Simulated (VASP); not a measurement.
# AlN (F-43m) in VASP: single point with PBE+D4

Aim: the single point of AlN with PBE+D4.

Everything below comes from runs of VASP 6.6.1. Logs are shortened: lines on timing, memory, paths and dates and some standing lists are left out, and cuts for length are marked.

### 1 The cell of the first run

It takes space group F-43m (No. 216, cubic). Conventional cell: a = 4.368 Å, b = 4.368 Å, c = 4.368 Å, α = 90.00°, β = 90.00°, γ = 90.00°. Al (site symmetry -43m) has 4 N at 1.89 Å within 2.5 Å. Within 2.5 Å of N (site symmetry -43m) lie 4 Al at 1.89 Å.

### 2 Single point, PBE+D4

Input file INCAR:

```
SYSTEM = AlN
PREC = Accurate ; ENCUT = 600
EDIFF = 1E-6 ; ISMEAR = 0
SIGMA = 0.01 ; LREAL = .False.
LASPH = .True. ; NELM = 120
ALGO = Normal ; ISIF = 2
LWAVE = .False. ; LCHARG = .False.
GGA = PE ; IVDW = 13
NBANDS = 11 ; GGA_COMPAT = .False.
```

Input file KPOINTS:

```
regular mesh
0
Gamma
  7 7 7
  0 0 0
```

Input file POSCAR:

```
AlN
1.0
    0.0000000000      2.1839935600      2.1839935600
    2.1839935600      0.0000000000      2.1839935600
    2.1839935600      2.1839935600      0.0000000000
Al N
1 1
Direct
    0.0000000000      0.0000000000      0.0000000000
    0.7500000000      0.7500000000      0.7500000000
```

Potentials or basis: VASP PAW PBE potentials, release 64 (Al, N).

Launch:

```console
cat potpaw_PBE.64/Al/POTCAR potpaw_PBE.64/N/POTCAR > POTCAR
mpirun -np 1 vasp_std > vasp.out
```

OUTCAR:

```text
SYSTEM = AlN
   PREC = Accurate
   ENCUT = 600
   EDIFF = 1E-6
   ISMEAR = 0
   LREAL = .False.
   LASPH = .True.
   NELM = 120
   ISIF = 2
   GGA = PE
   IVDW = 13

 ion  position               nearest neighbor table
   1  0.000  0.000  0.000-   2 1.89   2 1.89   2 1.89   2 1.89
   2  0.750  0.750  0.750-   1 1.89   1 1.89   1 1.89   1 1.89

  LATTYP: Found a face centered cubic cell.
 ALAT       =     4.3679871200

  Lattice vectors:

 A1 = (   0.0000000000,   2.1839935600,   2.1839935600)
 A2 = (   2.1839935600,   0.0000000000,   2.1839935600)
 A3 = (   2.1839935600,   2.1839935600,   0.0000000000)

Analysis of symmetry for initial positions (statically):
=====================================================================
 Subroutine PRICEL returns:
 Original cell was already a primitive cell.

 Routine SETGRP: Setting up the symmetry group for a
 face centered cubic supercell.

 Subroutine GETGRP returns: Found 24 space group operations
 (whereof 24 operations were pure point group operations)
 out of a pool of 48 trial point group operations.

The static configuration has the point symmetry T_d .

Analysis of symmetry for dynamics (positions and initial velocities):
=====================================================================
 Subroutine PRICEL returns:
 Original cell was already a primitive cell.

 Routine SETGRP: Setting up the symmetry group for a
 face centered cubic supercell.

 Subroutine GETGRP returns: Found 24 space group operations
 (whereof 24 operations were pure point group operations)
 out of a pool of 48 trial point group operations.

The dynamic configuration has the point symmetry T_d .

 Subroutine INISYM returns: Found 24 space group operations
 (whereof 24 operations are pure point group operations),
 and found     1 'primitive' translations

----------------------------------------------------------------------------------------

                                     Primitive cell

  volume of cell :      20.8345

  direct lattice vectors                    reciprocal lattice vectors
     0.000000000  2.183993560  2.183993560    -0.228938404  0.228938404  0.228938404
     2.183993560  0.000000000  2.183993560     0.228938404 -0.228938404  0.228938404
     2.183993560  2.183993560  0.000000000     0.228938404  0.228938404 -0.228938404

  length of vectors
     3.088633313  3.088633313  3.088633313     0.396532948  0.396532948  0.396532948

  position of ions in fractional coordinates (direct lattice)
     0.000000000  0.000000000  0.000000000
     0.750000000  0.750000000  0.750000000

  ion indices of the primitive-cell ions
   primitive index   ion index
                 1           1
                 2           2

----------------------------------------------------------------------------------------

 KPOINTS: regular mesh

Automatic generation of k-mesh.
 Grid dimensions read from file:
 generate k-points for:    7    7    7

 Generating k-lattice:

  Cartesian coordinates                     Fractional coordinates (reciprocal lattice)
    -0.032705486  0.032705486  0.032705486     0.142857143  0.000000000  0.000000000
     0.032705486 -0.032705486  0.032705486     0.000000000  0.142857143  0.000000000
     0.032705486  0.032705486 -0.032705486     0.000000000  0.000000000  0.142857143

  Length of vectors
     0.056647564  0.056647564  0.056647564

  Shift w.r.t. Gamma in fractional coordinates (k-lattice)
     0.000000000  0.000000000  0.000000000

 Subroutine IBZKPT returns following result:
 ===========================================

 Found     20 irreducible k-points:

 Following reciprocal coordinates:
            Coordinates               Weight
  0.000000  0.000000  0.000000      1.000000
  0.142857  0.000000  0.000000      8.000000
  0.285714  0.000000  0.000000      8.000000
  0.428571  0.000000  0.000000      8.000000
  0.142857  0.142857  0.000000      6.000000
  0.285714  0.142857  0.000000     24.000000
[... 12 lines left out ...]
 -0.428571  0.428571  0.142857     24.000000
 -0.285714  0.428571  0.142857     24.000000
   k-points           NKPTS =     20   k-points in BZ     NKDIM =     20   number of bands    NBANDS=     11
   number of dos      NEDOS =    301   number of ions     NIONS =      2
   total plane-waves  NPLWV =  21952
   dimension x,y,z NGX =    28 NGY =   28 NGZ =   28
   dimension x,y,z NGXF=    56 NGYF=   56 NGZF=   56
   ions per type =               1   1
   NGX,Y,Z   is equivalent  to a cutoff of  15.07, 15.07, 15.07 a.u.
   NGXF,Y,Z  is equivalent  to a cutoff of  30.14, 30.14, 30.14 a.u.
 SYSTEM =  AlN
   PREC   = accura    normal or accurate (medium, high low for compatibility)
   ISTART =      0    job   : 0-new  1-cont  2-samecut
   ICHARG =      2    charge: 1-file 2-atom 10-const
   ISPIN  =      1    spin polarized calculation?
   LNONCOLLINEAR =      F non collinear calculations
   LSORBIT =      F    spin-orbit coupling
   LASPH  =      T    aspherical Exc in radial PAW
   ENCUT  =  600.0 eV  44.10 Ry    6.64 a.u.   6.17  6.17  6.17*2*pi/ulx,y,z
   NELM   =    120;   NELMIN=  2; NELMDL= -5     # of ELM steps
   EDIFF  = 0.1E-05   stopping-criterion for ELM
   LREAL  =      F    real-space projection
   EDIFFG = 0.1E-04   stopping-criterion for IOM
   NSW    =      0    number of steps for IOM
   IBRION =     -1    ionic relax: 0-MD 1-quasi-New 2-CG
   NFREE  =      0    steps in history (QN), initial steepest desc. (CG)
   ISIF   =      2    stress and relaxation
   ISYM   =      2    0-nonsym 1-usesym 2-fastsym
   POTIM  = 0.5000    time-step for ionic-motion
   TEBEG  =    0.0;   TEEND  =   0.0 temperature during run
   PSTRESS=    0.0 pullay stress
   NELECT =       8.0000    total number of electrons
   NUPDOWN=      -1.0000    fix difference up-down
   EMIN   =  10.00;   EMAX   =-10.00  energy-range for DOS
   EFERMI =   0.00;   METHOD = LEGACY
   ISMEAR =     0;   SIGMA  =   0.01  broadening in eV -4-tet -1-fermi 0-gaus
   EFERMI_NEDOS =   21; number of points for ismear=-14 and -15
   IALGO  =     38    algorithm
   IMIX   =      4    mixing-type and parameters
     AMIX     =   0.40;   BMIX     =  1.00
     AMIX_MAG =   1.60;   BMIX_MAG =  1.00
  volume/ion in A,a.u.               =      10.42        70.30
  Fermi-wavevector in a.u.,A,eV,Ry     =   1.189899  2.248583 19.263943  1.415860
  Thomas-Fermi vector in A             =   2.325996
   LORBIT       =      0    0 simple, 1 ext, 2 COOP (PROOUT), +10 PAW based schemes
   GGA     = PE    functional components
   LHFCALC =     F    Hartree Fock is set to
   AEXX    =    0.0000 exact exchange contribution
   IVDW    =    13    specifies the selected vdW correction
   LEPSILON=     F    determine dielectric tensor
   LRPA    =     F    only Hartree local field effects (RPA)
 non-spin polarized calculation
 Gauss-broadening in eV      SIGMA  =   0.01
  energy-cutoff  :      600.00
  volume of cell :       20.83
 maximum number of plane-waves:       725
 NGX is ok and might be reduce to    28

 number of electron       7.9999999 magnetization

 Free energy of the ion-electron system (eV)
  ---------------------------------------------------
  ext. energy  EPLUGINS =         0.00000000
  ---------------------------------------------------
  free energy    TOTEN  =       -14.84148294 eV

  energy without entropy =      -14.84148294  energy(sigma->0) =      -14.84148294

 E-fermi :   6.0147     XC(G=0): -10.9337

 val. band max:        5.9704186199   @ k =   0.0000   0.0000   0.0000
 cond. band min:       9.5898097551   @ k =   0.4286   0.4286   0.0000
 fundamental gap:      3.6193911351
 Fermi energy:         6.0146860816

 k-point     1 :       0.0000    0.0000    0.0000
  band No.  band energies     occupation
      1      -9.0112      2.00000
      2       5.9704      2.00000
      3       5.9704      2.00000
      4       5.9704      2.00000
      5      10.1663      0.00000
      6      18.5303      0.00000
      7      18.5303      0.00000
      8      18.5303      0.00000
      9      23.6586      0.00000
     10      23.6586      0.00000
     11      25.0604      0.00000

 k-point     2 :       0.1429    0.0000    0.0000
  band No.  band energies     occupation
      1      -8.7162      2.00000
      2       4.5091      2.00000
      3       5.8701      2.00000
      4       5.8701      2.00000
      5      11.3146      0.00000
      6      17.8152      0.00000
      7      18.7145      0.00000
      8      18.7145      0.00000
      9      21.9714      0.00000
     10      21.9714      0.00000
     11      23.8387      0.00000

 k-point     3 :       0.2857    0.0000    0.0000
  band No.  band energies     occupation
      1      -7.9353      2.00000
      2       2.1314      2.00000
      3       5.6627      2.00000
      4       5.6627      2.00000
      5      12.7011      0.00000
      6      16.6791      0.00000
      7      18.0376      0.00000
      8      18.0376      0.00000
      9      22.7109      0.00000
     10      22.7109      0.00000
     11      23.1937      0.00000

 k-point     4 :       0.4286    0.0000    0.0000
  band No.  band energies     occupation
      1      -7.1091      2.00000
      2       0.3824      2.00000
      3       5.5118      2.00000
      4       5.5118      2.00000
      5      13.2870      0.00000
      6      15.9419      0.00000
      7      17.2293      0.00000
      8      17.2293      0.00000
      9      23.7769      0.00000
     10      25.2944      0.00000
     11      25.2944      0.00000
[... 183 lines left out ...]
 k-point    18 :      -0.4286    0.2857    0.1429
  band No.  band energies     occupation
      1      -6.6758      2.00000
      2       1.1821      2.00000
      3       3.4908      2.00000
      4       4.7211      2.00000
      5      12.7675      0.00000
      6      15.6896      0.00000
      7      17.7950      0.00000
      8      19.0130      0.00000
      9      22.5437      0.00000
     10      25.0704      0.00000
     11      28.7145      0.00000

 k-point    19 :      -0.4286    0.4286    0.1429
  band No.  band energies     occupation
      1      -6.4399      2.00000
      2       1.5149      2.00000
      3       3.4976      2.00000
      4       3.8565      2.00000
      5      11.0698      0.00000
      6      15.9967      0.00000
      7      18.3619      0.00000
      8      19.9394      0.00000
      9      22.1385      0.00000
     10      26.6801      0.00000
     11      30.4613      0.00000

 k-point    20 :      -0.2857    0.4286    0.1429
  band No.  band energies     occupation
      1      -6.3326      2.00000
      2       1.9976      2.00000
      3       2.2988      2.00000
      4       3.9868      2.00000
      5      11.9585      0.00000
      6      16.6023      0.00000
      7      18.3293      0.00000
      8      18.8206      0.00000
      9      22.7180      0.00000
     10      24.8491      0.00000
     11      30.8276      0.00000

------------------------ aborting loop because EDIFF is reached ----------------------------------------

  DFT-D4 for vdW energy calculation

  Edisp (eV):   -0.61560

  FORCE on cell =-STRESS in cart. coord.  units (eV):
  Direction    XX          YY          ZZ          XY          YZ          ZX
  --------------------------------------------------------------------------------------
  -------------------------------------------------------------------------------------
  Total      -0.03015    -0.03015    -0.03015    -0.00000     0.00000    -0.00000
  in kB      -2.31861    -2.31861    -2.31861    -0.00000     0.00000    -0.00000
  external pressure =       -2.32 kB  Pullay stress =        0.00 kB

 VOLUME and BASIS-vectors are now :
 -----------------------------------------------------------------------------
  energy-cutoff  :      600.00
  volume of cell :       20.83
      direct lattice vectors                 reciprocal lattice vectors
     0.000000000  2.183993560  2.183993560    -0.228938404  0.228938404  0.228938404
     2.183993560  0.000000000  2.183993560     0.228938404 -0.228938404  0.228938404
     2.183993560  2.183993560  0.000000000     0.228938404  0.228938404 -0.228938404

 POSITION                                       TOTAL-FORCE (eV/Angst)
 -----------------------------------------------------------------------------------
      0.00000      0.00000      0.00000         0.000000      0.000000      0.000000
      3.27599      3.27599      3.27599        -0.000000     -0.000000     -0.000000
 -----------------------------------------------------------------------------------
    total drift:                               -0.000000     -0.000000     -0.000000

  FREE ENERGIE OF THE ION-ELECTRON SYSTEM (eV)
  ---------------------------------------------------
  free  energy   TOTEN  =       -15.4570853227 eV

  energy  without entropy=      -15.4570853227  energy(sigma->0) =      -15.45708532
```

Run time: 8.6 s. Hardware: 1 thread of Intel Xeon 8481C, shared host; peak memory 0.15 GiB.

Results:

| Quantity | Value |
| --- | --- |
| Free energy | -15.4571 eV |
| Pressure | -0.2 GPa |
| Band gap on the k mesh | 3.62 eV (least direct gap 4.20 eV) |
| Dispersion energy per atom | -0.308 eV |

Caveat: an odd mesh through Γ misses points on the zone boundary, where band edges can lie.
